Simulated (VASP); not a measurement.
# Ir (Fd-3m) in VASP: further runs

The runs below take Ir through single point, relaxation of cell and atoms, with PBE.

All numbers are computed with VASP 6.6.1; they aren't measurements. Logs are shortened: lines on timing, memory, paths and dates and some standing lists are left out, and cuts for length are marked.

## 1. The cell of the first run

Symmetry: Fd-3m, No. 227, cubic system. The conventional cell has a = 5.573 Å, b = 5.573 Å, c = 5.573 Å, α = 90.00°, β = 90.00°, γ = 90.00°. Ir (site symmetry -43m) has 4 Ir at 2.41 Å within 3.2 Å.

This isn't the form of Ir at room conditions, which is fcc.

## 2. Single point, PBE

INCAR

```
SYSTEM = Ir
PREC = Accurate
ENCUT = 500
EDIFF = 1E-6
ISMEAR = 0
SIGMA = 0.1
LREAL = .False.
LASPH = .True.
NELM = 120
ALGO = Normal
ISIF = 2
LWAVE = .False.
LCHARG = .False.
GGA = PE
NBANDS = 16
GGA_COMPAT = .False.
```

KPOINTS

```
regular mesh
0
Gamma
  6 6 6
  0 0 0
```

POSCAR

```
Ir
1.0
    0.0000000000      2.7864783275      2.7864783275
    2.7864783275      0.0000000000      2.7864783275
    2.7864783275      2.7864783275      0.0000000000
Ir
2
Direct
    0.2500000000      0.2500000000      0.2500000000
    0.0000000000      0.0000000000      0.0000000000
```

Potentials or basis: VASP PAW PBE potentials, release 64 (Ir).

Started as:

```console
$ cat potpaw_PBE.64/Ir/POTCAR > POTCAR
$ mpirun -np 1 vasp_std > vasp.out
```

OUTCAR:

```text
SYSTEM = Ir
   PREC = Accurate
   ENCUT = 500
   EDIFF = 1E-6
   ISMEAR = 0
   LREAL = .False.
   LASPH = .True.
   NELM = 120
   ISIF = 2
   GGA = PE

 ion  position               nearest neighbor table
   1  0.250  0.250  0.250-   2 2.41   2 2.41   2 2.41   2 2.41
   2  0.000  0.000  0.000-   1 2.41   1 2.41   1 2.41   1 2.41

  LATTYP: Found a face centered cubic cell.
 ALAT       =     5.5729566550

  Lattice vectors:

 A1 = (   0.0000000000,   2.7864783275,   2.7864783275)
 A2 = (   2.7864783275,   0.0000000000,   2.7864783275)
 A3 = (   2.7864783275,   2.7864783275,   0.0000000000)

Analysis of symmetry for initial positions (statically):
=====================================================================
 Subroutine PRICEL returns:
 Original cell was already a primitive cell.

 Routine SETGRP: Setting up the symmetry group for a
 face centered cubic supercell.

 Subroutine GETGRP returns: Found 48 space group operations
 (whereof 24 operations were pure point group operations)
 out of a pool of 48 trial point group operations.

The static configuration has the point symmetry T_d .
 The point group associated with its full space group is O_h .

Analysis of symmetry for dynamics (positions and initial velocities):
=====================================================================
 Subroutine PRICEL returns:
 Original cell was already a primitive cell.

 Routine SETGRP: Setting up the symmetry group for a
 face centered cubic supercell.

 Subroutine GETGRP returns: Found 48 space group operations
 (whereof 24 operations were pure point group operations)
 out of a pool of 48 trial point group operations.

The dynamic configuration has the point symmetry T_d .
 The point group associated with its full space group is O_h .

 Subroutine INISYM returns: Found 48 space group operations
 (whereof 24 operations are pure point group operations),
 and found     1 'primitive' translations

----------------------------------------------------------------------------------------

                                     Primitive cell

  volume of cell :      43.2710

  direct lattice vectors                    reciprocal lattice vectors
     0.000000000  2.786478327  2.786478327    -0.179437965  0.179437965  0.179437965
     2.786478327  0.000000000  2.786478327     0.179437965 -0.179437965  0.179437965
     2.786478327  2.786478327  0.000000000     0.179437965  0.179437965 -0.179437965

  length of vectors
     3.940675442  3.940675442  3.940675442     0.310795672  0.310795672  0.310795672
[... 72 lines left out ...]
   EDIFF  = 0.1E-05   stopping-criterion for ELM
   LREAL  =      F    real-space projection
   EDIFFG = 0.1E-04   stopping-criterion for IOM
   NSW    =      0    number of steps for IOM
   IBRION =     -1    ionic relax: 0-MD 1-quasi-New 2-CG
   NFREE  =      0    steps in history (QN), initial steepest desc. (CG)
   ISIF   =      2    stress and relaxation
   ISYM   =      2    0-nonsym 1-usesym 2-fastsym
   POTIM  = 0.5000    time-step for ionic-motion
   TEBEG  =    0.0;   TEEND  =   0.0 temperature during run
   PSTRESS=    0.0 pullay stress
   NELECT =      18.0000    total number of electrons
   NUPDOWN=      -1.0000    fix difference up-down
   EMIN   =  10.00;   EMAX   =-10.00  energy-range for DOS
   EFERMI =   0.00;   METHOD = LEGACY
   ISMEAR =     0;   SIGMA  =   0.10  broadening in eV -4-tet -1-fermi 0-gaus
   EFERMI_NEDOS =   21; number of points for ismear=-14 and -15
   IALGO  =     38    algorithm
   IMIX   =      4    mixing-type and parameters
     AMIX     =   0.40;   BMIX     =  1.00
     AMIX_MAG =   1.60;   BMIX_MAG =  1.00
  volume/ion in A,a.u.               =      21.64       146.00
  Fermi-wavevector in a.u.,A,eV,Ry     =   1.222081  2.309398 20.320056  1.493482
  Thomas-Fermi vector in A             =   2.357240
   LORBIT       =      0    0 simple, 1 ext, 2 COOP (PROOUT), +10 PAW based schemes
   GGA     = PE    functional components
   LHFCALC =     F    Hartree Fock is set to
   AEXX    =    0.0000 exact exchange contribution
   IVDW    =     0    specifies the selected vdW correction
   LEPSILON=     F    determine dielectric tensor
   LRPA    =     F    only Hartree local field effects (RPA)
 non-spin polarized calculation
 Gauss-broadening in eV      SIGMA  =   0.10
  energy-cutoff  :      500.00
  volume of cell :       43.27
 maximum number of plane-waves:      1113
 NGX is ok and might be reduce to    30
   NGX = 15   NGY = 15   NGZ = 15

 number of electron      17.9999998 magnetization

 Free energy of the ion-electron system (eV)
  ---------------------------------------------------
  ext. energy  EPLUGINS =         0.00000000
  ---------------------------------------------------
  free energy    TOTEN  =       -15.70019265 eV

  energy without entropy =      -15.68931336  energy(sigma->0) =      -15.69475301

 E-fermi :   5.1694     XC(G=0): -11.1387

 val. band max:        5.0823531416   @ k =   0.3333   0.1667   0.0000
 cond. band min:       5.2071040584   @ k =  -0.3333   0.3333   0.0000
 fundamental gap:      0.1247509169
 Fermi energy:         5.1694039772

 k-point     1 :       0.0000    0.0000    0.0000
  band No.  band energies     occupation
      1      -2.7856      2.00000
      2       0.1718      2.00000
      3       0.1718      2.00000
      4       0.5561      2.00000
      5       0.5561      2.00000
      6       0.5561      2.00000
[... 281 lines left out ...]
      3       0.4724      2.00000
      4       0.4724      2.00000
      5       1.8218      2.00000
      6       1.8218      2.00000
[... 8 lines left out ...]
     15      17.1777      0.00000
     16      17.1777      0.00000

------------------------ aborting loop because EDIFF is reached ----------------------------------------

  FORCE on cell =-STRESS in cart. coord.  units (eV):
  Direction    XX          YY          ZZ          XY          YZ          ZX
  --------------------------------------------------------------------------------------
  -------------------------------------------------------------------------------------
  Total       -0.1115620     -0.1115620     -0.1115620      0.0000000      0.0000000      0.0000000
  in kB       -4.1307609     -4.1307609     -4.1307609      0.0000000      0.0000000      0.0000000
  external PRESSURE =      -4.1307609 kB  Pullay stress =       0.0000000 kB

 VOLUME and BASIS-vectors are now :
 -----------------------------------------------------------------------------
  energy-cutoff  :      500.00
  volume of cell :       43.27
      direct lattice vectors                 reciprocal lattice vectors
     0.000000000  2.786478327  2.786478327    -0.179437965  0.179437965  0.179437965
     2.786478327  0.000000000  2.786478327     0.179437965 -0.179437965  0.179437965
     2.786478327  2.786478327  0.000000000     0.179437965  0.179437965 -0.179437965

 POSITION                                       TOTAL-FORCE (eV/Angst)
 -----------------------------------------------------------------------------------
      1.39324      1.39324      1.39324        -0.000000     -0.000000     -0.000000
      0.00000      0.00000      0.00000         0.000000      0.000000      0.000000
 -----------------------------------------------------------------------------------
    total drift:                                0.000000     -0.000000      0.000000

  FREE ENERGIE OF THE ION-ELECTRON SYSTEM (eV)
  ---------------------------------------------------
  free  energy   TOTEN  =       -15.7001926526 eV

  energy  without entropy=      -15.6893133649  energy(sigma->0) =      -15.69475301
```

OSZICAR:

```text
N       E                     dE             d eps       ncg     rms          rms(c)
DAV:   1     0.132630350441E+03    0.13263E+03   -0.78564E+03   512   0.101E+03
DAV:   2    -0.119496578258E+02   -0.14458E+03   -0.12547E+03   512   0.276E+02
DAV:   3    -0.165907228363E+02   -0.46411E+01   -0.45765E+01   704   0.589E+01
DAV:   4    -0.166387620700E+02   -0.48039E-01   -0.48034E-01   568   0.557E+00
DAV:   5    -0.166400297931E+02   -0.12677E-02   -0.12677E-02   696   0.915E-01    0.142E+01
DAV:   6    -0.158015669813E+02    0.83846E+00   -0.16475E+00   680   0.145E+01    0.559E+00
DAV:   7    -0.157173213530E+02    0.84246E-01   -0.12550E-01   736   0.334E+00    0.231E+00
DAV:   8    -0.157003740806E+02    0.16947E-01   -0.16194E-02   584   0.900E-01    0.296E-01
DAV:   9    -0.157001546888E+02    0.21939E-03   -0.57050E-04   600   0.184E-01    0.385E-02
DAV:  10    -0.157001943664E+02   -0.39678E-04   -0.34965E-05   608   0.433E-02    0.681E-03
DAV:  11    -0.157001929246E+02    0.14417E-05   -0.21031E-06   584   0.154E-02    0.240E-03
DAV:  12    -0.157001926526E+02    0.27208E-06   -0.16655E-07   328   0.377E-03
   1 F= -.15700193E+02 E0= -.15694753E+02  d E =-.108793E-01
```

stdout:

```text
POSCAR found type information on POSCAR Ir
 POSCAR found :  1 types and       2 ions
 scaLAPACK will be used
 LDA part: xc-table for (Slater+PW92), standard interpolation
 POSCAR, INCAR and KPOINTS ok, starting setup
 FFT: planning ... GRIDC
 FFT: planning ... GRID_SOFT
 FFT: planning ... GRID
 WAVECAR not read
 entering main loop
```

Wall time 7 s (1 thread of AMD EPYC 9R45 (Zen 5), shared host); peak memory 0.14 GiB.

What came out:

```yaml
Free_energy: -15.7002 eV
Pressure: -0.4 GPa
Band_gap_on_the_k_mesh: zero (bands 9 and 10 overlap by 1.31 eV)
```

Caveat: spin-orbit coupling is left out, which moves the levels of the heavy elements.

## 3. Single point, PBE

This run uses another cell than the first one, of 33.01 Å³/atom.

INCAR

```
  ALGO = Normal
  EDIFF = 1E-6
  ENCUT = 500
  GGA = PE
  GGA_COMPAT = False
  ISIF = 2
  ISMEAR = 0
  LASPH = True
  LCHARG = False
  LREAL = False
  LWAVE = False
  NBANDS = 16
  NELM = 120
  PREC = Accurate
  SIGMA = 0.1
```

KPOINTS

```
k-points
0
Gamma
  6 6 6
```

POSCAR

```
Ir
1.0
    0.0000000000      3.2078947470      3.2078947470
    3.2078947470      0.0000000000      3.2078947470
    3.2078947470      3.2078947470      0.0000000000
Ir
2
Direct
    0.2500000000      0.2500000000      0.2500000000
    0.0000000000      0.0000000000      0.0000000000
```

Potentials or basis: VASP PAW PBE potentials, release 64 (Ir).

Started as:

```console
$ cat potpaw_PBE.64/Ir/POTCAR > POTCAR
$ mpirun -np 1 vasp_std > vasp.out
```

OUTCAR:

```text
EDIFF = 1E-6
   ENCUT = 500
   GGA = PE
   ISIF = 2
   ISMEAR = 0
   LASPH = True
   LREAL = False
   NELM = 120
   PREC = Accurate

 ion  position               nearest neighbor table
   1  0.250  0.250  0.250-   2 2.78   2 2.78   2 2.78   2 2.78
   2  0.000  0.000  0.000-   1 2.78   1 2.78   1 2.78   1 2.78

  LATTYP: Found a face centered cubic cell.
 ALAT       =     6.4157894940

  Lattice vectors:

 A1 = (   0.0000000000,   3.2078947470,   3.2078947470)
[... 482 lines left out ...]
------------------------ aborting loop because EDIFF is reached ----------------------------------------

  FORCE on cell =-STRESS in cart. coord.  units (eV):
  Direction    XX          YY          ZZ          XY          YZ          ZX
  --------------------------------------------------------------------------------------
  -------------------------------------------------------------------------------------
  Total      -10.6244044    -10.6244044    -10.6244044      0.0000000      0.0000000     -0.0000000
  in kB     -257.8248950   -257.8248950   -257.8248950      0.0000000      0.0000000     -0.0000000
  external PRESSURE =    -257.8248950 kB  Pullay stress =       0.0000000 kB

 VOLUME and BASIS-vectors are now :
 -----------------------------------------------------------------------------
  energy-cutoff  :      500.00
  volume of cell :       66.02
      direct lattice vectors                 reciprocal lattice vectors
     0.000000000  3.207894747  3.207894747    -0.155865463  0.155865463  0.155865463
     3.207894747  0.000000000  3.207894747     0.155865463 -0.155865463  0.155865463
     3.207894747  3.207894747  0.000000000     0.155865463  0.155865463 -0.155865463

 POSITION                                       TOTAL-FORCE (eV/Angst)
 -----------------------------------------------------------------------------------
      1.60395      1.60395      1.60395         0.000000      0.000000      0.000000
      0.00000      0.00000      0.00000        -0.000000     -0.000000     -0.000000
 -----------------------------------------------------------------------------------
    total drift:                                0.000000      0.000000      0.000000

  FREE ENERGIE OF THE ION-ELECTRON SYSTEM (eV)
  ---------------------------------------------------
  free  energy   TOTEN  =       -12.8169349773 eV

  energy  without entropy=      -12.7894858136  energy(sigma->0) =      -12.80321040
```

OSZICAR:

```text
N       E                     dE             d eps       ncg     rms          rms(c)
DAV:   1     0.116422402639E+03    0.11642E+03   -0.71962E+03   512   0.945E+02
DAV:   2    -0.766850831526E+01   -0.12409E+03   -0.10697E+03   520   0.247E+02
DAV:   3    -0.137243940776E+02   -0.60559E+01   -0.58024E+01   640   0.561E+01
DAV:   4    -0.137907292409E+02   -0.66335E-01   -0.66279E-01   584   0.688E+00
DAV:   5    -0.137920515611E+02   -0.13223E-02   -0.13223E-02   672   0.884E-01    0.702E+00
DAV:   6    -0.128406831104E+02    0.95137E+00   -0.28987E+00   664   0.174E+01    0.283E+00
DAV:   7    -0.128233497794E+02    0.17333E-01   -0.59483E-02   528   0.176E+00    0.178E+00
DAV:   8    -0.128169419004E+02    0.64079E-02   -0.11077E-02   552   0.691E-01    0.148E-01
DAV:   9    -0.128168851904E+02    0.56710E-04   -0.40646E-04   576   0.161E-01    0.421E-02
DAV:  10    -0.128169356791E+02   -0.50489E-04   -0.63068E-05   600   0.677E-02    0.639E-03
DAV:  11    -0.128169349773E+02    0.70178E-06   -0.18568E-06   504   0.125E-02
   1 F= -.12816935E+02 E0= -.12803210E+02  d E =-.274492E-01
```

Wall time 10 s (1 thread of AMD EPYC 9R45 (Zen 5), shared host); peak memory 0.17 GiB.

What came out:

| Item | Value |
| --- | --- |
| Free energy | -12.8169 eV |
| Pressure | -25.8 GPa |
| Band gap on the k mesh | zero (bands 9 and 10 overlap by 0.58 eV) |

Levels at points of the mesh, in eV from the Fermi level:
```tsv
k point	band 7	band 8	band 9	band 10	band 11	band 12
(0.00, 0.00, 0.00)	-0.93	-0.93	-0.93	0.24	0.24	8.23
(0.50, 0.00, 0.00)	-0.61	-0.61	-0.47	0.04	0.04	0.79
(0.50, 0.50, 0.00)	-1.31	-1.31	0.21	0.21	1.21	1.21
```

Caveat: the cell stands under tension; spin-orbit coupling is left out, which moves the levels of the heavy elements.

## 4. Relaxation of cell and atoms, PBE

This run uses another cell than the first one, of 33.01 Å³/atom.

INCAR

```
ALGO     = Normal         # electronic algorithm
EDIFF    = 1E-7           # SCF threshold, eV
EDIFFG   = -0.05          # ionic threshold
ENCUT    = 500            # plane-wave cutoff, eV
GGA      = PE             # functional
GGA_COMPAT= False        
IBRION   = 2              # ionic algorithm
ISIF     = 3              # what is computed and relaxed
ISMEAR   = 0              # smearing method
LASPH    = True           # aspherical terms in the spheres
LCHARG   = False          # write CHGCAR
LREAL    = False          # projectors in reciprocal space
LWAVE    = False          # write WAVECAR
NELM     = 120            # most SCF steps
NELMIN   = 4            
NSW      = 80             # ionic steps
PREC     = Accurate       # precision mode
SIGMA    = 0.1            # smearing width, eV
```

KPOINTS is that of step 3.

POSCAR is that of step 3.

Started as:

```console
$ cat potpaw_PBE.64/Ir/POTCAR > POTCAR
$ mpirun -np 1 vasp_std > vasp.out
```

Wall time 64 s (1 thread of AMD EPYC 9R45 (Zen 5), shared host); peak memory 0.19 GiB.

Results (log left out):

```
Free energy                           : -15.7025 eV
Relaxed volume                        : 21.63 Å³/atom
Relaxed cell                          : a = 3.940 Å, b = 3.940 Å, c = 3.940 Å, α = 60.00°, β = 60.00°, γ = 60.00°
Space group after relaxing (to 0.1 Å) : Fd-3m (No. 227)
Pressure after relaxing               : -0.3 GPa
Band gap on the k mesh                : zero (bands 9 and 10 overlap by 1.31 eV)
```

Final structure:
```
Ir
1.0
     0.00000    2.78605    2.78605
     2.78605    0.00000    2.78605
     2.78605    2.78605    0.00000
Ir
2
Direct
  0.25000 0.25000 0.25000
  0.00000 0.00000 0.00000
```

Levels at points of the mesh, in eV from the Fermi level:
```
           k point  band 7  band 8  band 9  band 10  band 11  band 12
(0.00, 0.00, 0.00)   -1.72   -1.72   -1.72     0.79     0.79    10.83
(0.50, 0.00, 0.00)   -1.93   -0.99   -0.99     0.26     0.26     1.44
(0.50, 0.50, 0.00)   -2.43   -2.43    0.58     0.58     1.96     1.96
```

Caveat: the volume moved by over 15 % at a fixed basis, so the end points are rough; spin-orbit coupling is left out, which moves the levels of the heavy elements.

## 5. Summary

```tsv
task	cell	gap on the mesh (eV)	pressure (GPa)
single point	a = 3.941 Å, angles 60.0°, 2 atoms	none	-0.4
single point	a = 4.537 Å, angles 60.0°, 2 atoms	none	-25.8
relaxation of cell and atoms	relaxed from a = 4.537 Å, angles 60.0°, 2 atoms	none	-0.3
```

Alike in all rows: level PBE; potentials or basis VASP PAW PBE potentials, release 64 (Ir); no spin polarisation; k mesh 6 × 6 × 6; cutoff (eV) 500; smearing gaussian 0.1 eV.

Caveats: spin-orbit coupling is left out, which moves the levels of the heavy elements; the cell stands under tension (at least some runs); the volume moved by over 15 % at a fixed basis, so the end points are rough (at least some runs).

Absolute energies hang on the potentials; compare differences alone.
